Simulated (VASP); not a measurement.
# HfZr4S2 (an interface model) in VASP: single point with PBE+D3(BJ)

Aim: the single point of HfZr4S2 (an interface model) with PBE+D3(BJ).

Program: VASP 6.6.1. These are calculated values, not measurements. Logs are shortened: lines on timing, memory, paths and dates and some standing lists are left out, and cuts for length are marked.

## Step 1: The cell of the first run

The cell holds layers of an interface, 21 atoms: a = 6.266 Å, b = 6.266 Å, c = 24.885 Å, α = 90.00°, β = 90.00°, γ = 120.00°.

## Step 2: Single point, PBE+D3(BJ)

File INCAR:

```
SYSTEM = HfZr4S2
  ALGO = Normal
  DIPOL = 0.5 0.5 0.489
  EDIFF = 1E-6
  ENCUT = 400
  GGA = PE
  GGA_COMPAT = .FALSE.
  IDIPOL = 3
  ISIF = 2
  ISMEAR = 1
  IVDW = 12
  LASPH = .TRUE.
  LCHARG = .TRUE.
  LDIPOL = .TRUE.
  LELF = .TRUE.
  LREAL = .FALSE.
  LVACPOTAV = .TRUE.
  LVHAR = .TRUE.
  LWAVE = .FALSE.
  NBANDS = 121
  NELM = 120
  NELMDL = -8
  PREC = Accurate
  SIGMA = 0.1
```

File KPOINTS:

```
k-points
0
G
  6 6 1
  0 0 0
```

File POSCAR:

```
HfZr4S2
1.0
    0.0000000000      6.2663076919      0.0000000000
   -5.4267816491     -3.1331538459      0.0000000000
    0.0000000000      0.0000000000     24.8849971483
Zr S Hf
12 6 3
Direct
    0.1666666667      0.3333333333      0.2812939844
    0.1666666667      0.8333333333      0.2812939844
    0.6666666667      0.3333333333      0.2812939844
    0.6666666667      0.8333333333      0.2812939844
    0.3359484158      0.6654502973      0.3813595806
    0.3333333333      0.1666666667      0.3780650429
    0.8345497027      0.6704981185      0.3813595806
    0.8295018815      0.1640515842      0.3813595806
    0.1691155449      0.3286718604      0.4839818027
    0.1713281396      0.8404436846      0.4839818027
    0.6595563154      0.3308844551      0.4839818027
    0.6666666667      0.8333333333      0.4940584058
    0.3417996980      0.5416647857      0.5723425712
   -0.0416647857      0.8001349123      0.5723425712
    0.6998650877      0.1582003020      0.5723425712
    0.0226369028      0.1702691852      0.6893233037
    0.6476322825      0.4773630972      0.6893233037
    0.3297308148      0.8523677175      0.6893233037
    0.0000000000      0.5000000000      0.6383441945
    0.6666666667      0.8333333333      0.6390191233
    0.3333333333      0.1666666667      0.6187047705
```

Potentials or basis: VASP PAW PBE potentials, release 64 (Zr_sv, S, Hf_pv).

Run with:

```bash
$ cat potpaw_PBE.64/Zr_sv/POTCAR potpaw_PBE.64/S/POTCAR potpaw_PBE.64/Hf_pv/POTCAR > POTCAR
$ mpirun -np 1 vasp_std > vasp.out
```

OUTCAR:

```text
SYSTEM = HfZr4S2
   EDIFF = 1E-6
   ENCUT = 400
   GGA = PE
   ISIF = 2
   ISMEAR = 1
   IVDW = 12
   LASPH = .TRUE.
   LREAL = .FALSE.
   NELM = 120
   NELMDL = -8
   PREC = Accurate
 IVDW          = 12

 ion  position               nearest neighbor table
   1  0.167  0.333  0.281-   6 3.01   5 3.07   8 3.09   2 3.13   2 3.13   3 3.13   3 3.13   4 3.13
                             4 3.13
   2  0.167  0.833  0.281-   6 3.01   7 3.07   5 3.09   1 3.13   1 3.13   4 3.13   4 3.13   3 3.13
                             3 3.13
   3  0.667  0.333  0.281-   6 3.01   8 3.07   7 3.09   4 3.13   4 3.13   1 3.13   1 3.13   2 3.13
                             2 3.13
   4  0.667  0.833  0.281-   7 3.07   8 3.07   5 3.07   3 3.13   3 3.13   2 3.13   2 3.13   1 3.13
                             1 3.13
   5  0.336  0.665  0.381-   4 3.07   1 3.07   2 3.09   7 3.11   8 3.11   6 3.12   9 3.14  10 3.15
                             6 3.15   7 3.16   8 3.16  12 3.33
   6  0.333  0.167  0.378-   1 3.01   2 3.01   3 3.01   5 3.12   7 3.12   8 3.12   8 3.15   7 3.15
                             5 3.15   9 3.18  10 3.18  11 3.18
   7  0.835  0.670  0.381-   4 3.07   2 3.07   3 3.09   8 3.11   5 3.11   6 3.12  10 3.14  11 3.15
                             6 3.15   8 3.16   5 3.16  12 3.33
   8  0.830  0.164  0.381-   4 3.07   3 3.07   1 3.09   7 3.11   5 3.11   6 3.12  11 3.14   9 3.15
                             6 3.15   7 3.16   5 3.16  12 3.33
   9  0.169  0.329  0.484-  13 2.52  10 3.07  11 3.07  12 3.14   5 3.14   8 3.15  12 3.15   6 3.18
                            10 3.20  11 3.20  21 3.79
  10  0.171  0.840  0.484-  14 2.52   9 3.07  11 3.07  12 3.14   7 3.14   5 3.15  12 3.15   6 3.18
                             9 3.20  11 3.20  21 3.79
  11  0.660  0.331  0.484-  15 2.52   9 3.07  10 3.07  12 3.14   8 3.14   7 3.15  12 3.15   6 3.18
                             9 3.20  10 3.20  21 3.79
  12  0.667  0.833  0.494-  14 2.75  13 2.75  15 2.75  11 3.14   9 3.14  10 3.14  10 3.15   9 3.15
                            11 3.15   7 3.33   8 3.33   5 3.33  20 3.61
  13  0.342  0.542  0.572-   9 2.52  20 2.55  21 2.59  19 2.61  12 2.75
  14  0.958  0.800  0.572-  10 2.52  20 2.55  21 2.59  19 2.61  12 2.75
  15  0.700  0.158  0.572-  11 2.52  20 2.55  21 2.59  19 2.61  12 2.75
  16  0.023  0.170  0.689-  19 2.49  20 2.51  21 2.63
  17  0.648  0.477  0.689-  19 2.49  20 2.51  21 2.63
  18  0.330  0.852  0.689-  19 2.49  20 2.51  21 2.63
  19  0.000  0.500  0.638-  17 2.49  18 2.49  16 2.49  14 2.61  13 2.61  15 2.61  20 3.62  20 3.62
                            20 3.62  21 3.65  21 3.65  21 3.65
  20  0.667  0.833  0.639-  17 2.51  18 2.51  16 2.51  14 2.55  13 2.55  15 2.55  12 3.61  19 3.62
                            19 3.62  19 3.62  21 3.65  21 3.65  21 3.65
  21  0.333  0.167  0.619-  13 2.59  14 2.59  15 2.59  16 2.63  17 2.63  18 2.63  19 3.65  19 3.65
                            19 3.65  20 3.65  20 3.65  20 3.65   9 3.79  10 3.79  11 3.79

  LATTYP: Found a hexagonal cell.
 ALAT       =     6.2663076919
 C/A-ratio  =     3.9712376685

  Lattice vectors:

 A1 = (   0.0000000000,   6.2663076919,   0.0000000000)
[... 174 lines left out ...]
  Fermi-wavevector in a.u.,A,eV,Ry     =   1.028768  1.944089 14.399906  1.058363
  Thomas-Fermi vector in A             =   2.162781
   LORBIT       =      0    0 simple, 1 ext, 2 COOP (PROOUT), +10 PAW based schemes
   GGA     = PE    functional components
   LHFCALC =     F    Hartree Fock is set to
   AEXX    =    0.0000 exact exchange contribution
   IVDW    =    12    specifies the selected vdW correction
   LEPSILON=     F    determine dielectric tensor
   LRPA    =     F    only Hartree local field effects (RPA)
 non-spin polarized calculation
 Methfessel and Paxton  Order N= 1 SIGMA  =   0.10
  energy-cutoff  :      400.00
  volume of cell :      846.24
 maximum number of plane-waves:     15412
 NGX is ok and might be reduce to    42
   NGX = 21   NGY = 21   NGZ = 81

 dipolmoment           0.000000      0.000000     -0.035142 electrons x Angstroem

 number of electron     210.0000003 magnetization

 dipolmoment           0.000000      0.000000      0.124795 electrons x Angstroem

 Free energy of the ion-electron system (eV)
  ---------------------------------------------------
  ext. energy  EPLUGINS =         0.00000000
  ---------------------------------------------------
  free energy    TOTEN  =      -166.81819386 eV

  energy without entropy =     -166.82434588  energy(sigma->0) =     -166.82024453

 E-fermi :   2.0906     XC(G=0):  -6.2738

 val. band max:        2.0761373439   @ k =   0.5000  -0.0000   0.0000
 cond. band min:       2.0944957102   @ k =  -0.3333   0.5000   0.0000
 fundamental gap:      0.0183583663
 Fermi energy:         2.0906125261

 k-point     1 :       0.0000    0.0000    0.0000
  band No.  band energies     occupation
      1     -46.8104      2.00000
      2     -46.7191      2.00000
      3     -46.6480      2.00000
      4     -46.5999      2.00000
      5     -46.5815      2.00000
      6     -46.5815      2.00000
[... 949 lines left out ...]
    116       2.6489     -0.00000
    117       2.7549     -0.00000
 [bands above 117 left out]

------------------------ aborting loop because EDIFF is reached ----------------------------------------

 Edisp (eV)   -8.46997

 E8    (eV) :    -4.2150

  FORCE on cell =-STRESS in cart. coord.  units (eV):
  Direction    XX          YY          ZZ          XY          YZ          ZX
  --------------------------------------------------------------------------------------
  -------------------------------------------------------------------------------------
  Total      -0.24820    -0.24820    -1.05508    -0.00000     0.00000     0.00000
  in kB      -0.46992    -0.46992    -1.99759    -0.00000     0.00000     0.00000
  external pressure =       -0.98 kB  Pullay stress =        0.00 kB

 VOLUME and BASIS-vectors are now :
 -----------------------------------------------------------------------------
  energy-cutoff  :      400.00
  volume of cell :      846.24
      direct lattice vectors                 reciprocal lattice vectors
     0.000000000  6.266307692  0.000000000    -0.092135640  0.159583610  0.000000000
    -5.426781649 -3.133153846  0.000000000    -0.184271280  0.000000000  0.000000000
     0.000000000  0.000000000 24.884997148     0.000000000  0.000000000  0.040184855

 POSITION                                       TOTAL-FORCE (eV/Angst)
 -----------------------------------------------------------------------------------
     -1.80893      0.00000      7.00000        -0.088658     -0.212551     -0.059820
     -4.52232     -1.56658      7.00000         0.228403      0.029495     -0.059820
     -1.80893      3.13315      7.00000        -0.139745      0.183056     -0.059820
     -4.52232      1.56658      7.00000        -0.000000     -0.000000      0.175542
     -3.61125      0.02020      9.49013         0.000963     -0.003649     -0.004827
     -0.90446      1.56658      9.40815        -0.000000     -0.000000      0.000697
[... 13 lines left out ...]
     -4.52232      1.56658     15.90199        -0.000000     -0.000000     -0.008865
     -0.90446      1.56658     15.39647        -0.000000     -0.000000      0.023476
 -----------------------------------------------------------------------------------
    total drift:                                0.000004      0.000005      0.000546

  FREE ENERGIE OF THE ION-ELECTRON SYSTEM (eV)
  ---------------------------------------------------
  free  energy   TOTEN  =      -175.2881592662 eV

  energy  without entropy=     -175.2943112886  energy(sigma->0) =     -175.29020994

 vacuum level on the upper side and lower side of the slab         7.107         6.441
```

stdout:

```text
POSCAR found type information on POSCAR ZrS Hf
 POSCAR found :  3 types and      21 ions
 scaLAPACK will be used
 -----------------------------------------------------------------------------
|                                                                             |
[... 26 lines left out ...]
|     field-free region was found. Please increase the size of  your cell     |
|     in the dimension of the dipole correction to obtain accurate            |
|     workfunction values.                                                    |
|                                                                             |
 -----------------------------------------------------------------------------
```

Run time: 38 min. Hardware: 1 thread of Intel Xeon 6975P-C (Granite Rapids), shared host; peak memory 0.83 GiB.

What came out:

- Free energy: -175.2882 eV
- Largest force: 0.238 eV/Å
- Band gap on the k mesh: zero (bands 105 and 106 overlap by 0.83 eV)
- Dispersion energy per atom: -0.403 eV

Forces on the atoms (eV/Å):
```
Zr  -0.089 -0.213 -0.060
Zr   0.228  0.029 -0.060
Zr  -0.140  0.183 -0.060
Zr   0.000  0.000  0.176
Zr   0.001 -0.004 -0.005
Zr   0.000  0.000  0.001
Zr   0.003  0.003 -0.005
Zr  -0.004  0.001 -0.005
Zr  -0.002  0.002 -0.007
Zr  -0.001 -0.003 -0.007
Zr   0.003  0.001 -0.007
Zr   0.000  0.000  0.006
S    0.000  0.007  0.069
S   -0.006 -0.003  0.069
S    0.006 -0.003  0.069
S   -0.002 -0.016 -0.064
S   -0.013  0.010 -0.064
S    0.015  0.006 -0.064
Hf   0.000  0.000  0.004
Hf   0.000  0.000 -0.009
Hf   0.000  0.000  0.023
```

Caveat: spin-orbit coupling is left out, which moves the levels of the heavy elements.
